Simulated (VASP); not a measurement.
# AlIr (Pm-3m) in VASP: single point with LDA

Aim: the single point of AlIr with LDA.

Program: VASP 6.6.1. These are calculated values, not measurements. Logs are shortened: lines on timing, memory, paths and dates and some standing lists are left out, and cuts for length are marked.

## Step 1: The cell of the first run

Symmetry: Pm-3m, No. 221, cubic system. The conventional cell has a = 2.995 Å, b = 2.995 Å, c = 2.995 Å, α = 90.00°, β = 90.00°, γ = 90.00°. Within 3.4 Å of Al (site symmetry m-3m) lie 8 Ir at 2.59 Å and 6 Al at 2.99 Å. Within 3.4 Å of Ir (site symmetry m-3m) lie 8 Al at 2.59 Å and 6 Ir at 2.99 Å.

## Step 2: Single point, LDA, collinear spin

POSCAR

```
AlIr
1.0
    2.9945548500      0.0000000000      0.0000000000
    0.0000000000      2.9945548500      0.0000000000
    0.0000000000      0.0000000000      2.9945548500
Al Ir
1 1
Direct
    0.0000000000      0.0000000000      0.0000000000
    0.5000000000      0.5000000000      0.5000000000
```

INCAR.step1

```
PREC = Accurate
ENCUT = 520
EDIFF = 1E-6
ISMEAR = -1
SIGMA = 0.03
LREAL = F
LASPH = T
NELM = 150
ALGO = Normal
ISIF = 2
LWAVE = F
LCHARG = T
ISPIN = 2
MAGMOM = 0 0.8
LMAXMIX = 4
NBANDS = 17
```

KPOINTS.step1

```
Automatic mesh
0
Gamma
  11 11 11
```

INCAR.step2

```
PREC = Accurate
ENCUT = 520
EDIFF = 1E-6
ISMEAR = -5
SIGMA = 0.03
LREAL = F
LASPH = T
NELM = 150
ALGO = Normal
ISIF = 2
LWAVE = F
LCHARG = F
ISPIN = 2
MAGMOM = 0 0.8
LORBIT = 11
LMAXMIX = 4
NBANDS = 17
NEDOS = 2001
ICHARG = 11
```

KPOINTS.step2

```
Automatic mesh
0
Gamma
  17 17 17
```

Potentials or basis: VASP PAW LDA potentials, release 64 (Al, Ir).

Command:

```
cat potpaw_LDA.64/Al/POTCAR potpaw_LDA.64/Ir/POTCAR > POTCAR
cp INCAR.step1 INCAR
cp KPOINTS.step1 KPOINTS
mpirun -np 1 vasp_std > vasp.out
cp INCAR.step2 INCAR
cp KPOINTS.step2 KPOINTS
mpirun -np 1 vasp_std > vasp.out
```

OUTCAR:

```text
PREC = Accurate
   ENCUT = 520
   EDIFF = 1E-6
   ISMEAR = -5
   LREAL = F
   LASPH = T
   NELM = 150
   ISIF = 2
   ISPIN = 2
   LORBIT = 11
   ICHARG = 11

 ion  position               nearest neighbor table
   1  0.000  0.000  0.000-   2 2.59   2 2.59   2 2.59   2 2.59   2 2.59   2 2.59   2 2.59   2 2.59

   2  0.500  0.500  0.500-   1 2.59   1 2.59   1 2.59   1 2.59   1 2.59   1 2.59   1 2.59   1 2.59

  LATTYP: Found a simple cubic cell.
 ALAT       =     2.9945548500

  Lattice vectors:

 A1 = (   2.9945548500,   0.0000000000,   0.0000000000)
 A2 = (   0.0000000000,   2.9945548500,   0.0000000000)
 A3 = (   0.0000000000,   0.0000000000,   2.9945548500)

Analysis of symmetry for initial positions (statically):
=====================================================================
 Subroutine PRICEL returns:
 Original cell was already a primitive cell.

 Routine SETGRP: Setting up the symmetry group for a
 simple cubic supercell.

 Subroutine GETGRP returns: Found 48 space group operations
 (whereof 48 operations were pure point group operations)
 out of a pool of 48 trial point group operations.

The static configuration has the point symmetry O_h .

Analysis of symmetry for dynamics (positions and initial velocities):
=====================================================================
 Subroutine PRICEL returns:
 Original cell was already a primitive cell.

 Routine SETGRP: Setting up the symmetry group for a
 simple cubic supercell.

 Subroutine GETGRP returns: Found 48 space group operations
 (whereof 48 operations were pure point group operations)
 out of a pool of 48 trial point group operations.

The dynamic configuration has the point symmetry O_h .

Analysis of structural, dynamic, and magnetic symmetry:
=====================================================================
 Subroutine PRICEL returns:
 Original cell was already a primitive cell.

 Routine SETGRP: Setting up the symmetry group for a
 simple cubic supercell.

 Subroutine GETGRP returns: Found 48 space group operations
 (whereof 48 operations were pure point group operations)
 out of a pool of 48 trial point group operations.

The overall configuration has the point symmetry O_h .

 Subroutine INISYM returns: Found 48 space group operations
 (whereof 48 operations are pure point group operations),
 and found     1 'primitive' translations

----------------------------------------------------------------------------------------

                                     Primitive cell

  volume of cell :      26.8532

  direct lattice vectors                    reciprocal lattice vectors
     2.994554850  0.000000000  0.000000000     0.333939450  0.000000000  0.000000000
     0.000000000  2.994554850  0.000000000     0.000000000  0.333939450  0.000000000
     0.000000000  0.000000000  2.994554850     0.000000000  0.000000000  0.333939450

  length of vectors
     2.994554850  2.994554850  2.994554850     0.333939450  0.333939450  0.333939450

  position of ions in fractional coordinates (direct lattice)
     0.000000000  0.000000000  0.000000000
     0.500000000  0.500000000  0.500000000

  ion indices of the primitive-cell ions
   primitive index   ion index
                 1           1
                 2           2

----------------------------------------------------------------------------------------

 KPOINTS: Automatic mesh

Automatic generation of k-mesh.
 Grid dimensions read from file:
 generate k-points for:   17   17   17

 Generating k-lattice:

  Cartesian coordinates                     Fractional coordinates (reciprocal lattice)
     0.019643497  0.000000000  0.000000000     0.058823529  0.000000000  0.000000000
     0.000000000  0.019643497  0.000000000     0.000000000  0.058823529  0.000000000
     0.000000000  0.000000000  0.019643497     0.000000000  0.000000000  0.058823529

  Length of vectors
     0.019643497  0.019643497  0.019643497

  Shift w.r.t. Gamma in fractional coordinates (k-lattice)
     0.000000000  0.000000000  0.000000000

 TETIRR: Found   2433 inequivalent tetrahedra from    29478

 Subroutine IBZKPT returns following result:
 ===========================================

 Found    165 irreducible k-points:

 Following reciprocal coordinates:
            Coordinates               Weight
  0.000000  0.000000  0.000000      1.000000
  0.058824  0.000000  0.000000      6.000000
  0.117647  0.000000  0.000000      6.000000
  0.176471  0.000000  0.000000      6.000000
  0.235294  0.000000  0.000000      6.000000
  0.294118  0.000000  0.000000      6.000000
[... 16 lines left out ...]
  0.411765  0.117647  0.000000     24.000000
  0.470588  0.117647  0.000000     24.000000
 [... further k-points ...]
   k-points           NKPTS =    165   k-points in BZ     NKDIM =    165   number of bands    NBANDS=     17
   number of dos      NEDOS =   2001   number of ions     NIONS =      2
   total plane-waves  NPLWV =  13824
   dimension x,y,z NGX =    24 NGY =   24 NGZ =   24
   dimension x,y,z NGXF=    48 NGYF=   48 NGZF=   48
   ions per type =               1   1
   NGX,Y,Z   is equivalent  to a cutoff of  13.32, 13.32, 13.32 a.u.
   NGXF,Y,Z  is equivalent  to a cutoff of  26.65, 26.65, 26.65 a.u.
 SYSTEM =  unknown system
   PREC   = accura    normal or accurate (medium, high low for compatibility)
   ISTART =      0    job   : 0-new  1-cont  2-samecut
   ICHARG =     11    charge: 1-file 2-atom 10-const
   ISPIN  =      2    spin polarized calculation?
   LNONCOLLINEAR =      F non collinear calculations
   LSORBIT =      F    spin-orbit coupling
   LASPH  =      T    aspherical Exc in radial PAW
   ENCUT  =  520.0 eV  38.22 Ry    6.18 a.u.   5.57  5.57  5.57*2*pi/ulx,y,z
   NELM   =    150;   NELMIN=  2; NELMDL=  0     # of ELM steps
   EDIFF  = 0.1E-05   stopping-criterion for ELM
   LREAL  =      F    real-space projection
   EDIFFG = 0.1E-04   stopping-criterion for IOM
   NSW    =      0    number of steps for IOM
   IBRION =     -1    ionic relax: 0-MD 1-quasi-New 2-CG
   NFREE  =      0    steps in history (QN), initial steepest desc. (CG)
   ISIF   =      2    stress and relaxation
   ISYM   =      2    0-nonsym 1-usesym 2-fastsym
   POTIM  = 0.5000    time-step for ionic-motion
   TEBEG  =    0.0;   TEEND  =   0.0 temperature during run
   PSTRESS=    0.0 pullay stress
   NELECT =      12.0000    total number of electrons
   NUPDOWN=      -1.0000    fix difference up-down
   EMIN   =  10.00;   EMAX   =-10.00  energy-range for DOS
   EFERMI =   0.00;   METHOD = LEGACY
   ISMEAR =    -5;   SIGMA  =   0.03  broadening in eV -4-tet -1-fermi 0-gaus
   EFERMI_NEDOS =   21; number of points for ismear=-14 and -15
   IALGO  =     38    algorithm
   IMIX   =      4    mixing-type and parameters
     AMIX     =   0.40;   BMIX     =  1.00
     AMIX_MAG =   1.60;   BMIX_MAG =  1.00
  volume/ion in A,a.u.               =      13.43        90.61
  Fermi-wavevector in a.u.,A,eV,Ry     =   1.251612  2.365203 21.313962  1.566532
  Thomas-Fermi vector in A             =   2.385551
   LORBIT       =     11    0 simple, 1 ext, 2 COOP (PROOUT), +10 PAW based schemes
   GGA     = CA    functional components
   LHFCALC =     F    Hartree Fock is set to
   AEXX    =    0.0000 exact exchange contribution
   IVDW    =     0    specifies the selected vdW correction
   LEPSILON=     F    determine dielectric tensor
   LRPA    =     F    only Hartree local field effects (RPA)
 spin polarized calculation
 Fermi weights with tetrahedron method with Bloechl corrections
  energy-cutoff  :      520.00
  volume of cell :       26.85
 maximum number of plane-waves:       739
 NGX is ok and might be reduce to    24

 number of electron      12.0000000 magnetization       0.0001257

 Free energy of the ion-electron system (eV)
  ---------------------------------------------------
  ext. energy  EPLUGINS =         0.00000000
  ---------------------------------------------------
  free energy    TOTEN  =       -16.44892419 eV

  energy without entropy =      -16.44892419  energy(sigma->0) =      -16.44892419

 E-fermi :  10.7285     XC(G=0): -12.8022

 val. band max:       10.6569716358   @ k =   0.4706   0.4118   0.0588
 cond. band min:      10.6622534216   @ k =   0.4706   0.4706   0.1765
 fundamental gap:      0.0052817858
 Fermi energy:        10.7285092044

 spin component 1

 k-point     1 :       0.0000    0.0000    0.0000
  band No.  band energies     occupation
      1      -1.5456      1.00000
      2       4.8452      1.00000
      3       4.8452      1.00000
      4       8.9066      1.00000
      5       8.9066      1.00000
      6       8.9066      1.00000
[... 9 lines left out ...]
     16      31.0044      0.00000
     17      31.0044      0.00000
[... 441 lines left out ...]
 k-point    24 :       0.4706    0.1176    0.0000
  band No.  band energies     occupation
      1       2.2581      1.00000
      2       3.4523      1.00000
      3       5.7726      1.00000
      4       6.9981      1.00000
      5       7.0414      1.00000
      6       8.8998      1.00000
[... 9 lines left out ...]
     16      31.1453      0.00000
     17      32.4896      0.00000

 [... further k-points ...]

 spin component 2

 k-point     1 :       0.0000    0.0000    0.0000
  band No.  band energies     occupation
      1      -1.5455      1.00000
      2       4.8453      1.00000
      3       4.8453      1.00000
      4       8.9067      1.00000
      5       8.9067      1.00000
      6       8.9068      1.00000
[... 9 lines left out ...]
     16      31.0045      0.00000
     17      31.0045      0.00000
[... 441 lines left out ...]
 k-point    24 :       0.4706    0.1176    0.0000
  band No.  band energies     occupation
      1       2.2582      1.00000
      2       3.4524      1.00000
      3       5.7727      1.00000
      4       6.9982      1.00000
      5       7.0415      1.00000
      6       8.9000      1.00000
[... 9 lines left out ...]
     16      31.1454      0.00000
     17      32.4897      0.00000

 [... further k-points ...]

------------------------ aborting loop because EDIFF is reached ----------------------------------------

  FORCE on cell =-STRESS in cart. coord.  units (eV):
  Direction    XX          YY          ZZ          XY          YZ          ZX
  --------------------------------------------------------------------------------------
  -------------------------------------------------------------------------------------
  Total       -0.8872405     -0.8872405     -0.8872405      0.0000000      0.0000000     -0.0000000
  in kB      -52.9364889    -52.9364889    -52.9364889      0.0000000      0.0000000     -0.0000000
  external PRESSURE =     -52.9364889 kB  Pullay stress =       0.0000000 kB

 VOLUME and BASIS-vectors are now :
 -----------------------------------------------------------------------------
  energy-cutoff  :      520.00
  volume of cell :       26.85
      direct lattice vectors                 reciprocal lattice vectors
     2.994554850  0.000000000  0.000000000     0.333939450  0.000000000  0.000000000
     0.000000000  2.994554850  0.000000000     0.000000000  0.333939450  0.000000000
     0.000000000  0.000000000  2.994554850     0.000000000  0.000000000  0.333939450

 POSITION                                       TOTAL-FORCE (eV/Angst)
 -----------------------------------------------------------------------------------
      0.00000      0.00000      0.00000         0.000000      0.000000      0.000000
      1.49728      1.49728      1.49728         0.000000      0.000000      0.000000
 -----------------------------------------------------------------------------------
    total drift:                                0.000000     -0.000000     -0.000000

  FREE ENERGIE OF THE ION-ELECTRON SYSTEM (eV)
  ---------------------------------------------------
  free  energy   TOTEN  =       -16.4489241909 eV

  energy  without entropy=      -16.4489241909  energy(sigma->0) =      -16.44892419

 total charge

# of ion       s       p       d       tot
------------------------------------------
    1        0.370   0.418   0.000   0.788
    2        0.642   0.663   7.285   8.590
--------------------------------------------------
tot          1.013   1.081   7.285   9.379

 magnetization (x)

# of ion       s       p       d       tot
------------------------------------------
    1        0.000   0.000   0.000   0.000
    2       -0.000   0.000   0.000   0.000
--------------------------------------------------
tot         -0.000   0.000   0.000   0.000
```

It took 1.7 min on 1 thread of Intel Xeon 8481C, shared host; peak memory 0.23 GiB.

What came out:

```
Net moment                                            : 0.00 μB per cell
Valence electrons inside the program's atomic spheres : Al 0.79; Ir 8.59
```

Caveat: spin-orbit coupling is left out, which moves the levels of the heavy elements.
